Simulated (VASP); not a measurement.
# CdSe (F-43m) in VASP: single point with PBE

Aim: the single point of CdSe with PBE.

Program: VASP 6.6.1. These are calculated values, not measurements. Logs are shortened: lines on timing, memory, paths and dates and some standing lists are left out, and cuts for length are marked.

## (1) The cell of the first run

Symmetry: F-43m, No. 216, cubic system. Conventional cell: a = 6.141 Å, b = 6.141 Å, c = 6.141 Å, α = 90.00°, β = 90.00°, γ = 90.00°. Cd (site symmetry -43m) has 4 Se at 2.66 Å within 3.5 Å. Within 3.5 Å of Se (site symmetry -43m) lie 4 Cd at 2.66 Å.

## (2) Single point, PBE

File INCAR:

```
  PREC = Accurate
  ENCUT = 500
  EDIFF = 1E-6
  ISMEAR = 0
  SIGMA = 0.01
  LREAL = F
  LASPH = T
  NELM = 120
  ALGO = Normal
  ISIF = 2
  LWAVE = F
  LCHARG = T
  GGA = PE
  LELF = T
  LVHAR = T
  NBANDS = 16
  GGA_COMPAT = F
```

File KPOINTS:

```
regular mesh
0
Gamma
  3 3 3
```

File POSCAR:

```
CdSe
1.0
    0.0000000000      3.0702710000      3.0702710000
    3.0702710000      0.0000000000      3.0702710000
    3.0702710000      3.0702710000      0.0000000000
Cd Se
1 1
Direct
    0.0000000000      0.0000000000      0.0000000000
    0.7500000000      0.7500000000      0.7500000000
```

Potentials or basis: VASP PAW PBE potentials, release 64 (Cd, Se).

The run is started by

```
$ cat potpaw_PBE.64/Cd/POTCAR potpaw_PBE.64/Se/POTCAR > POTCAR
$ mpirun -np 1 vasp_std > vasp.out
```

OUTCAR:

```text
PREC = Accurate
   ENCUT = 500
   EDIFF = 1E-6
   ISMEAR = 0
   LREAL = F
   LASPH = T
   NELM = 120
   ISIF = 2
   GGA = PE

 ion  position               nearest neighbor table
   1  0.000  0.000  0.000-   2 2.66   2 2.66   2 2.66   2 2.66
   2  0.750  0.750  0.750-   1 2.66   1 2.66   1 2.66   1 2.66

  LATTYP: Found a face centered cubic cell.
 ALAT       =     6.1405420000

  Lattice vectors:

 A1 = (   0.0000000000,   3.0702710000,   3.0702710000)
 A2 = (   3.0702710000,   0.0000000000,   3.0702710000)
 A3 = (   3.0702710000,   3.0702710000,   0.0000000000)

Analysis of symmetry for initial positions (statically):
=====================================================================
 Subroutine PRICEL returns:
 Original cell was already a primitive cell.

 Routine SETGRP: Setting up the symmetry group for a
 face centered cubic supercell.

 Subroutine GETGRP returns: Found 24 space group operations
 (whereof 24 operations were pure point group operations)
 out of a pool of 48 trial point group operations.

The static configuration has the point symmetry T_d .

Analysis of symmetry for dynamics (positions and initial velocities):
=====================================================================
 Subroutine PRICEL returns:
 Original cell was already a primitive cell.

 Routine SETGRP: Setting up the symmetry group for a
 face centered cubic supercell.

 Subroutine GETGRP returns: Found 24 space group operations
 (whereof 24 operations were pure point group operations)
 out of a pool of 48 trial point group operations.

The dynamic configuration has the point symmetry T_d .

 Subroutine INISYM returns: Found 24 space group operations
 (whereof 24 operations are pure point group operations),
 and found     1 'primitive' translations

----------------------------------------------------------------------------------------

                                     Primitive cell

  volume of cell :      57.8842

  direct lattice vectors                    reciprocal lattice vectors
     0.000000000  3.070271000  3.070271000    -0.162852074  0.162852074  0.162852074
     3.070271000  0.000000000  3.070271000     0.162852074 -0.162852074  0.162852074
     3.070271000  3.070271000  0.000000000     0.162852074  0.162852074 -0.162852074

  length of vectors
     4.342018888  4.342018888  4.342018888     0.282068066  0.282068066  0.282068066

  position of ions in fractional coordinates (direct lattice)
     0.000000000  0.000000000  0.000000000
     0.750000000  0.750000000  0.750000000

  ion indices of the primitive-cell ions
   primitive index   ion index
                 1           1
                 2           2

----------------------------------------------------------------------------------------

 KPOINTS: regular mesh

Automatic generation of k-mesh.
 Grid dimensions read from file:
 generate k-points for:    3    3    3

 Generating k-lattice:

  Cartesian coordinates                     Fractional coordinates (reciprocal lattice)
    -0.054284025  0.054284025  0.054284025     0.333333333  0.000000000  0.000000000
     0.054284025 -0.054284025  0.054284025     0.000000000  0.333333333  0.000000000
     0.054284025  0.054284025 -0.054284025     0.000000000  0.000000000  0.333333333

  Length of vectors
     0.094022689  0.094022689  0.094022689

  Shift w.r.t. Gamma in fractional coordinates (k-lattice)
     0.000000000  0.000000000  0.000000000

 Subroutine IBZKPT returns following result:
 ===========================================

 Found      4 irreducible k-points:

 Following reciprocal coordinates:
            Coordinates               Weight
  0.000000  0.000000  0.000000      1.000000
  0.333333  0.000000  0.000000      8.000000
  0.333333  0.333333  0.000000      6.000000
 -0.333333  0.333333  0.000000     12.000000
   k-points           NKPTS =      4   k-points in BZ     NKDIM =      4   number of bands    NBANDS=     16
   number of dos      NEDOS =    301   number of ions     NIONS =      2
   total plane-waves  NPLWV =  32768
   dimension x,y,z NGX =    32 NGY =   32 NGZ =   32
   dimension x,y,z NGXF=    64 NGYF=   64 NGZF=   64
   ions per type =               1   1
   NGX,Y,Z   is equivalent  to a cutoff of  12.25, 12.25, 12.25 a.u.
   NGXF,Y,Z  is equivalent  to a cutoff of  24.50, 24.50, 24.50 a.u.
 SYSTEM =  unknown system
   PREC   = accura    normal or accurate (medium, high low for compatibility)
   ISTART =      0    job   : 0-new  1-cont  2-samecut
   ICHARG =      2    charge: 1-file 2-atom 10-const
   ISPIN  =      1    spin polarized calculation?
   LNONCOLLINEAR =      F non collinear calculations
   LSORBIT =      F    spin-orbit coupling
   LASPH  =      T    aspherical Exc in radial PAW
   ENCUT  =  500.0 eV  36.75 Ry    6.06 a.u.   7.92  7.92  7.92*2*pi/ulx,y,z
   NELM   =    120;   NELMIN=  2; NELMDL= -5     # of ELM steps
   EDIFF  = 0.1E-05   stopping-criterion for ELM
   LREAL  =      F    real-space projection
   EDIFFG = 0.1E-04   stopping-criterion for IOM
   NSW    =      0    number of steps for IOM
   IBRION =     -1    ionic relax: 0-MD 1-quasi-New 2-CG
   NFREE  =      0    steps in history (QN), initial steepest desc. (CG)
   ISIF   =      2    stress and relaxation
   ISYM   =      2    0-nonsym 1-usesym 2-fastsym
   POTIM  = 0.5000    time-step for ionic-motion
   TEBEG  =    0.0;   TEEND  =   0.0 temperature during run
   PSTRESS=    0.0 pullay stress
   NELECT =      18.0000    total number of electrons
   NUPDOWN=      -1.0000    fix difference up-down
   EMIN   =  10.00;   EMAX   =-10.00  energy-range for DOS
   EFERMI =   0.00;   METHOD = LEGACY
   ISMEAR =     0;   SIGMA  =   0.01  broadening in eV -4-tet -1-fermi 0-gaus
   EFERMI_NEDOS =   21; number of points for ismear=-14 and -15
   IALGO  =     38    algorithm
   IMIX   =      4    mixing-type and parameters
     AMIX     =   0.40;   BMIX     =  1.00
     AMIX_MAG =   1.60;   BMIX_MAG =  1.00
  volume/ion in A,a.u.               =      28.94       195.31
  Fermi-wavevector in a.u.,A,eV,Ry     =   1.109121  2.095935 16.737201  1.230150
  Thomas-Fermi vector in A             =   2.245657
   LORBIT       =      0    0 simple, 1 ext, 2 COOP (PROOUT), +10 PAW based schemes
   GGA     = PE    functional components
   LHFCALC =     F    Hartree Fock is set to
   AEXX    =    0.0000 exact exchange contribution
   IVDW    =     0    specifies the selected vdW correction
   LEPSILON=     F    determine dielectric tensor
   LRPA    =     F    only Hartree local field effects (RPA)
 non-spin polarized calculation
 Gauss-broadening in eV      SIGMA  =   0.01
  energy-cutoff  :      500.00
  volume of cell :       57.88
 maximum number of plane-waves:      1484
   NGX = 15   NGY = 15   NGZ = 15

 number of electron      18.0000008 magnetization

 Free energy of the ion-electron system (eV)
  ---------------------------------------------------
  ext. energy  EPLUGINS =         0.00000000
  ---------------------------------------------------
  free energy    TOTEN  =        -5.28957234 eV

  energy without entropy =       -5.28957234  energy(sigma->0) =       -5.28957234

 E-fermi :   0.9187     XC(G=0):  -8.7160

 val. band max:        0.8092728268   @ k =   0.0000   0.0000   0.0000
 cond. band min:       1.3107560502   @ k =   0.0000   0.0000   0.0000
 fundamental gap:      0.5014832234
 Fermi energy:         0.9186716690

 k-point     1 :       0.0000    0.0000    0.0000
  band No.  band energies     occupation
      1     -11.6089      2.00000
      2      -7.1273      2.00000
      3      -7.1273      2.00000
      4      -7.1273      2.00000
      5      -6.7915      2.00000
      6      -6.7915      2.00000
      7       0.8093      2.00000
      8       0.8093      2.00000
      9       0.8093      2.00000
     10       1.3108      0.00000
     11       6.6755      0.00000
     12       6.6755      0.00000
     13       6.6755      0.00000
     14      10.4438      0.00000
     15      11.7904      0.00000
     16      11.7904      0.00000

 k-point     2 :       0.3333    0.0000    0.0000
  band No.  band energies     occupation
      1     -11.3463      2.00000
      2      -7.0575      2.00000
      3      -7.0575      2.00000
      4      -6.7820      2.00000
      5      -6.7820      2.00000
      6      -6.7596      2.00000
      7      -2.6336      2.00000
      8       0.2536      2.00000
      9       0.2536      2.00000
     10       3.1260      0.00000
     11       7.2357      0.00000
     12       7.2357      0.00000
     13       7.2908      0.00000
     14      10.5784      0.00000
     15      11.2653      0.00000
     16      11.2653      0.00000

 k-point     3 :       0.3333    0.3333    0.0000
  band No.  band energies     occupation
      1     -11.2620      2.00000
      2      -6.9558      2.00000
      3      -6.9558      2.00000
      4      -6.9388      2.00000
      5      -6.7514      2.00000
      6      -6.6845      2.00000
      7      -2.4571      2.00000
      8      -0.5885      2.00000
      9      -0.5885      2.00000
     10       4.2724      0.00000
     11       4.5910      0.00000
     12       8.7220      0.00000
     13       9.3245      0.00000
     14       9.3245      0.00000
     15      12.6557      0.00000
     16      14.7510      0.00000

 k-point     4 :      -0.3333    0.3333    0.0000
  band No.  band energies     occupation
      1     -11.1759      2.00000
      2      -6.9943      2.00000
      3      -6.9535      2.00000
      4      -6.8242      2.00000
      5      -6.7783      2.00000
      6      -6.3830      2.00000
      7      -3.0773      2.00000
      8      -1.6561      2.00000
      9      -0.4240      2.00000
     10       4.6023      0.00000
     11       6.3206      0.00000
     12       8.3327      0.00000
     13       8.7140      0.00000
     14       9.6386      0.00000
     15      11.5099      0.00000
     16      14.7347      0.00000

------------------------ aborting loop because EDIFF is reached ----------------------------------------

  FORCE on cell =-STRESS in cart. coord.  units (eV):
  Direction    XX          YY          ZZ          XY          YZ          ZX
  --------------------------------------------------------------------------------------
  -------------------------------------------------------------------------------------
  Total        0.8431019      0.8431019      0.8431019     -0.0000000     -0.0000000      0.0000000
  in kB       23.3362211     23.3362211     23.3362211     -0.0000000     -0.0000000      0.0000000
  external PRESSURE =      23.3362211 kB  Pullay stress =       0.0000000 kB

 VOLUME and BASIS-vectors are now :
 -----------------------------------------------------------------------------
  energy-cutoff  :      500.00
  volume of cell :       57.88
      direct lattice vectors                 reciprocal lattice vectors
     0.000000000  3.070271000  3.070271000    -0.162852074  0.162852074  0.162852074
     3.070271000  0.000000000  3.070271000     0.162852074 -0.162852074  0.162852074
     3.070271000  3.070271000  0.000000000     0.162852074  0.162852074 -0.162852074

 POSITION                                       TOTAL-FORCE (eV/Angst)
 -----------------------------------------------------------------------------------
      0.00000      0.00000      0.00000         0.000000      0.000000      0.000000
      4.60541      4.60541      4.60541        -0.000000     -0.000000     -0.000000
 -----------------------------------------------------------------------------------
    total drift:                               -0.000000     -0.000000     -0.000000

  FREE ENERGIE OF THE ION-ELECTRON SYSTEM (eV)
  ---------------------------------------------------
  free  energy   TOTEN  =        -5.2895723402 eV

  energy  without entropy=       -5.2895723402  energy(sigma->0) =       -5.28957234
```

Wall time 3.5 s (1 thread of Intel Xeon 6975P-C (Granite Rapids), shared host); peak memory 0.17 GiB.

Results:

```
Free energy            : -5.2896 eV
Pressure               : 2.3 GPa
Band gap on the k mesh : 0.50 eV, direct
```

Caveat: the k points lie up to 0.59 Å⁻¹ apart.
